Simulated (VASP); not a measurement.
TiCo:

```xyz
2
Lattice="2.9861 0.0000 0.0000 0.0000 2.9861 0.0000 0.0000 0.0000 2.9861" Properties=species:S:1:pos:R:3 pbc="T T T"
Co    1.4931    1.4931    1.4931
Ti    0.0000    0.0000    0.0000
```

* Program: VASP 6.6.1
* Task: relaxation of cell and atoms
* Functional: PBEsol
* Dispersion: D4
* Potentials or basis: VASP PAW PBE potentials, release 64 (Co, Ti_sv)
* Cutoff: 600 eV
* k mesh: 9 × 9 × 9
* Occupations: fermi-dirac, width 0.05 eV
* Spin: collinear spin, ferromagnetic start
* Starting moments: [2.0, 1.0] μB

At the start: pressure -10.7 GPa; volume 13.31 Å³/atom.

Problem. How do energy, volume and symmetry change on relaxing?

Solution. Over 3 steps the energy falls by 29.1 meV/atom and the volume is 12.50 Å³/atom (-6.1 %); space group Pm-3m (No. 221, to 0.1 Å) before and after; moment 0.55 μB per cell.

The path:
```
step  energy change (eV)  largest force (eV/Å)  pressure (GPa)  volume (Å³)
   1              0.0000                0.0000          -10.65        26.63
   2              0.0136                0.0000           15.14        23.36
   3             -0.0581                0.0000           -0.04        25.00
```

Final structure:
```xyz
2
Lattice="2.9240 0.0000 0.0000 0.0000 2.9240 0.0000 0.0000 0.0000 2.9240" Properties=species:S:1:pos:R:3 pbc="T T T"
Co    1.4620    1.4620    1.4620
Ti    0.0000    0.0000    0.0000
```

Caveat: the PAW data sets were made with another functional, which shifts forces and pressure a little.

Timing: the PBEsol+D4 cell relaxation behind this (2 atoms in its input) took 40 s of wall time on one MPI rank of Intel Xeon 6975P-C (Granite Rapids). The command was `mpirun -np 1 vasp_std > vasp.out`. The host was shared, so the time is rough.
